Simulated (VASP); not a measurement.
PN:

```xyz
2
Lattice="3.1536 0.0000 0.0000 0.0000 3.1536 0.0000 0.0000 0.0000 3.1536" Properties=species:S:1:pos:R:3 pbc="T T T"
P     0.0000    0.0000    0.0000
N     1.5768    1.5768    1.5768
```

The cell was generated, and may not be a known phase.

Base run:

| Item | Value |
| --- | --- |
| Program | VASP 6.6.1 |
| Functional | PBE |
| Dispersion | D3(BJ) |
| Potentials or basis | VASP PAW PBE potentials, release 64 (P, N) |
| Cutoff | 600 eV |
| k mesh | 6 × 6 × 6 |
| Occupations | gaussian, width 0.1 eV |
| Spin | collinear spin, ferromagnetic start |
| Starting moments | [0.0, 1.0] μB |

Its results: pressure -24.9 GPa.

Problem. The run is repeated on the same cell with these changes: spin from collinear spin, ferromagnetic start to no spin polarisation; further incar settings from ALGO = Normal; EDIFF = 1e-06; NBANDS = 16 to ALGO = Normal; EDIFF = 1e-06; NBANDS = 12. What comes out?

Solution. Pressure -25.7 GPa.

Caveats: the cell stands under tension; a moment this small can come from the mesh or the smearing (at least some runs).

Of two timed runs behind this (PBE+D3(BJ) single point; inputs of 2 atoms), the shorter needed 18 s of wall time and the longer 21 s, on one MPI rank of Intel Xeon (Emerald Rapids). Launch command: `mpirun -np 1 vasp_std > vasp.out`. The hosts were shared, so the times are rough.
